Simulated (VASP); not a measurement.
Input of a VASP 6.6.1 run:

INCAR

```
SYSTEM = Hf4N
ALGO = Normal ; EDIFF = 1E-6
ENCUT = 600 ; GGA = PE
GGA_COMPAT = .FALSE. ; ISIF = 2
ISMEAR = 0 ; LASPH = .TRUE.
LCHARG = .FALSE. ; LREAL = .FALSE.
LWAVE = .FALSE. ; NBANDS = 30
NELM = 120 ; PREC = Accurate
SIGMA = 0.2
```

File KPOINTS:

```
k-points
0
G
  3 4 4
  0 0 0
```

POSCAR

```
Hf4N
1.0
    5.8424214018      0.0000000000      0.0000000000
    0.0000000000      2.8638103192      2.8415635832
    0.0000000000     -2.8638103192      2.8415635832
Hf N
4 1
Direct
    0.7544495483      0.7197167881      0.2196608997
    0.2455504517      0.2196608997      0.7197167881
    0.7544495483      0.2196608997      0.7197167881
    0.2455504517      0.7197167881      0.2196608997
    0.0000000000      0.2196124845      0.2196124845
```

Potentials or basis: VASP PAW PBE potentials, release 64 (Hf_pv, N).

The run is started by

```console
$ cat potpaw_PBE.64/Hf_pv/POTCAR potpaw_PBE.64/N/POTCAR > POTCAR
$ mpirun -np 1 vasp_std > vasp.out
```

(1) Estimate the pressure.

(2) Estimate the band gap on the k mesh.

## Answers

(1) -0.7 GPa.

(2) zero (an odd number of electrons rules out a gap without spin polarisation).

Caveat: the k points lie up to 0.39 Å⁻¹ apart, too coarse for converged energies and pressures of a metal; spin-orbit coupling is left out, which moves the levels of the heavy elements.

Timing: the PBE single point behind this (5 atoms in its input) took 46 s on one MPI rank of Intel Xeon 8481C. The host was shared with other jobs.
